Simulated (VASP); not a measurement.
# MgS (F-43m) in VASP: single point with PBEsol

Aim: the single point of MgS with PBEsol.

Program: VASP 6.6.1. These are calculated values, not measurements. Logs are shortened: lines on timing, memory, paths and dates and some standing lists are left out, and cuts for length are marked.

## 1. The cell of the first run

The structure is cubic, space group F-43m (No. 216). The conventional cell has a = 5.652 Å, b = 5.652 Å, c = 5.652 Å, α = 90.00°, β = 90.00°, γ = 90.00°. Within 3.2 Å of Mg (site symmetry -43m) lie 4 S at 2.45 Å. Within 3.2 Å of S (site symmetry -43m) lie 4 Mg at 2.45 Å.

## 2. Single point, PBEsol

Contents of INCAR:

```
  PREC = Accurate
  ENCUT = 600
  EDIFF = 1E-6
  ISMEAR = 0
  SIGMA = 0.02
  LREAL = F
  LASPH = T
  NELM = 120
  ALGO = Normal
  ISIF = 2
  LWAVE = F
  LCHARG = F
  GGA = PS
  NBANDS = 16
  GGA_COMPAT = F
```

Contents of KPOINTS:

```
regular mesh
0
Gamma
  6 4 6
```

Contents of POSCAR:

```
MgS
1.0
    3.9962471702      0.0000000000      0.0000000000
    0.0000000000      5.6515469315      0.0000000000
    0.0000000000      0.0000000000      3.9962471779
Mg S
2 2
Direct
    0.0000000000      0.0000000000      0.0000000000
    0.5000000000      0.5000000000      0.4999970000
    0.5000000000      0.2500000000      0.0000000000
    0.0000000000      0.7500000000      0.4999970000
```

Potentials or basis: VASP PAW PBE potentials, release 64 (Mg, S).

Command:

```console
cat potpaw_PBE.64/Mg/POTCAR potpaw_PBE.64/S/POTCAR > POTCAR
mpirun -np 1 vasp_std > vasp.out
```

OUTCAR:

```text
PREC = Accurate
   ENCUT = 600
   EDIFF = 1E-6
   ISMEAR = 0
   LREAL = F
   LASPH = T
   NELM = 120
   ISIF = 2
   GGA = PS

 ion  position               nearest neighbor table
   1  0.000  0.000  0.000-   4 2.45   3 2.45   3 2.45   4 2.45
   2  0.500  0.500  0.500-   3 2.45   4 2.45   4 2.45   3 2.45
   3  0.500  0.250  0.000-   2 2.45   1 2.45   1 2.45   2 2.45
   4  0.000  0.750  0.500-   1 2.45   2 2.45   2 2.45   1 2.45

  LATTYP: Found a simple tetragonal cell.
 ALAT       =     3.9962471702
 C/A-ratio  =     1.4142135586

  Lattice vectors:

 A1 = (  -3.9962471702,   0.0000000000,   0.0000000000)
 A2 = (   0.0000000000,   0.0000000000,   3.9962471779)
 A3 = (   0.0000000000,   5.6515469315,   0.0000000000)

Analysis of symmetry for initial positions (statically):
=====================================================================
 Subroutine PRICEL returns following result:

  LATTYP: Found a face centered cubic cell.
 ALAT       =     5.6515554192

  Lattice vectors:

 A1 = (  -1.9981235851,   2.8257734657,   1.9981355777)
 A2 = (  -0.0000000000,   0.0000000000,   3.9962471779)
 A3 = (   1.9981235851,   2.8257734658,   1.9981116002)

   2 primitive cells build up your supercell.

 Routine SETGRP: Setting up the symmetry group for a
 simple tetragonal supercell.

 Subroutine GETGRP returns: Found  8 space group operations
 (whereof  8 operations were pure point group operations)
 out of a pool of 16 trial point group operations.

The static configuration has the point symmetry D_2d.

Analysis of symmetry for dynamics (positions and initial velocities):
=====================================================================
 Subroutine PRICEL returns following result:

  LATTYP: Found a face centered cubic cell.
 ALAT       =     5.6515554192

  Lattice vectors:

 A1 = (  -1.9981235851,   2.8257734657,   1.9981355777)
 A2 = (  -0.0000000000,   0.0000000000,   3.9962471779)
 A3 = (   1.9981235851,   2.8257734658,   1.9981116002)

   2 primitive cells build up your supercell.

 Routine SETGRP: Setting up the symmetry group for a
 simple tetragonal supercell.

 Subroutine GETGRP returns: Found  8 space group operations
 (whereof  8 operations were pure point group operations)
[... 94 lines left out ...]
   ISTART =      0    job   : 0-new  1-cont  2-samecut
   ICHARG =      2    charge: 1-file 2-atom 10-const
   ISPIN  =      1    spin polarized calculation?
   LNONCOLLINEAR =      F non collinear calculations
   LSORBIT =      F    spin-orbit coupling
   LASPH  =      T    aspherical Exc in radial PAW
   ENCUT  =  600.0 eV  44.10 Ry    6.64 a.u.   7.98 11.29  7.98*2*pi/ulx,y,z
   NELM   =    120;   NELMIN=  2; NELMDL= -5     # of ELM steps
   EDIFF  = 0.1E-05   stopping-criterion for ELM
   LREAL  =      F    real-space projection
   EDIFFG = 0.1E-04   stopping-criterion for IOM
   NSW    =      0    number of steps for IOM
   IBRION =     -1    ionic relax: 0-MD 1-quasi-New 2-CG
   NFREE  =      0    steps in history (QN), initial steepest desc. (CG)
   ISIF   =      2    stress and relaxation
   ISYM   =      2    0-nonsym 1-usesym 2-fastsym
   POTIM  = 0.5000    time-step for ionic-motion
   TEBEG  =    0.0;   TEEND  =   0.0 temperature during run
   PSTRESS=    0.0 pullay stress
   NELECT =      16.0000    total number of electrons
   NUPDOWN=      -1.0000    fix difference up-down
   EMIN   =  10.00;   EMAX   =-10.00  energy-range for DOS
   EFERMI =   0.00;   METHOD = LEGACY
   ISMEAR =     0;   SIGMA  =   0.02  broadening in eV -4-tet -1-fermi 0-gaus
   EFERMI_NEDOS =   21; number of points for ismear=-14 and -15
   IALGO  =     38    algorithm
   IMIX   =      4    mixing-type and parameters
     AMIX     =   0.40;   BMIX     =  1.00
     AMIX_MAG =   1.60;   BMIX_MAG =  1.00
  volume/ion in A,a.u.               =      22.56       152.27
  Fermi-wavevector in a.u.,A,eV,Ry     =   0.919653  1.737893 11.507294  0.845762
  Thomas-Fermi vector in A             =   2.044871
   LORBIT       =      0    0 simple, 1 ext, 2 COOP (PROOUT), +10 PAW based schemes
   GGA     = PS    functional components
   LHFCALC =     F    Hartree Fock is set to
   AEXX    =    0.0000 exact exchange contribution
   IVDW    =     0    specifies the selected vdW correction
   LEPSILON=     F    determine dielectric tensor
   LRPA    =     F    only Hartree local field effects (RPA)
 non-spin polarized calculation
 Gauss-broadening in eV      SIGMA  =   0.02
  energy-cutoff  :      600.00
  volume of cell :       90.26
 maximum number of plane-waves:      3080
 NGX is ok and might be reduce to    32

 number of electron      16.0000001 magnetization

 Free energy of the ion-electron system (eV)
  ---------------------------------------------------
  ext. energy  EPLUGINS =         0.00000000
  ---------------------------------------------------
  free energy    TOTEN  =       -17.83575904 eV

  energy without entropy =      -17.83575904  energy(sigma->0) =      -17.83575904

 E-fermi :   1.1603     XC(G=0):  -8.5978

 val. band max:        1.0353330888   @ k =   0.0000   0.0000   0.0000
 cond. band min:       4.3581502686   @ k =   0.0000   0.0000   0.0000
 fundamental gap:      3.3228171798
 Fermi energy:         1.1603192768

 k-point     1 :       0.0000    0.0000    0.0000
  band No.  band energies     occupation
      1     -10.2520      2.00000
      2      -9.3239      2.00000
      3      -1.8321      2.00000
      4      -0.0200      2.00000
      5      -0.0200      2.00000
      6       1.0353      2.00000
[... 433 lines left out ...]
      3      -1.4174      2.00000
      4      -1.4141      2.00000
      5      -1.0026      2.00000
      6      -0.1108      2.00000
[... 8 lines left out ...]
     15      10.6451      0.00000
     16      11.0753      0.00000

 [... further k-points ...]
[... 5 lines left out ...]
  --------------------------------------------------------------------------------------
  -------------------------------------------------------------------------------------
  Total       -0.0316769     -0.0360671     -0.0316769      0.0000000     -0.0000000      0.0000000
  in kB       -0.5623173     -0.6402505     -0.5623173      0.0000000     -0.0000000      0.0000000
  external PRESSURE =      -0.5882950 kB  Pullay stress =       0.0000000 kB

 VOLUME and BASIS-vectors are now :
 -----------------------------------------------------------------------------
  energy-cutoff  :      600.00
  volume of cell :       90.26
      direct lattice vectors                 reciprocal lattice vectors
     3.996247170  0.000000000  0.000000000     0.250234772  0.000000000  0.000000000
     0.000000000  5.651546932  0.000000000     0.000000000  0.176942705  0.000000000
     0.000000000  0.000000000  3.996247178     0.000000000  0.000000000  0.250234772

 POSITION                                       TOTAL-FORCE (eV/Angst)
 -----------------------------------------------------------------------------------
      0.00000      0.00000      0.00000        -0.000000      0.000000      0.000000
      1.99812      2.82577      1.99811        -0.000000      0.000000      0.000000
      1.99812      1.41289      0.00000         0.000000      0.000000     -0.000000
      0.00000      4.23866      1.99811        -0.000000      0.000000     -0.000000
 -----------------------------------------------------------------------------------
    total drift:                                0.000000      0.000000      0.006771

  FREE ENERGIE OF THE ION-ELECTRON SYSTEM (eV)
  ---------------------------------------------------
  free  energy   TOTEN  =       -17.8357590444 eV

  energy  without entropy=      -17.8357590444  energy(sigma->0) =      -17.83575904
```

It took 40 s on 1 thread of Intel Xeon 8481C, shared host; peak memory 0.23 GiB.

What came out:

```
Free energy            : -17.8358 eV
Pressure               : -0.1 GPa
Band gap on the k mesh : 3.32 eV
```

Caveat: the PAW data sets were made with another functional, which shifts forces and pressure a little. A k mesh can miss the band edges.
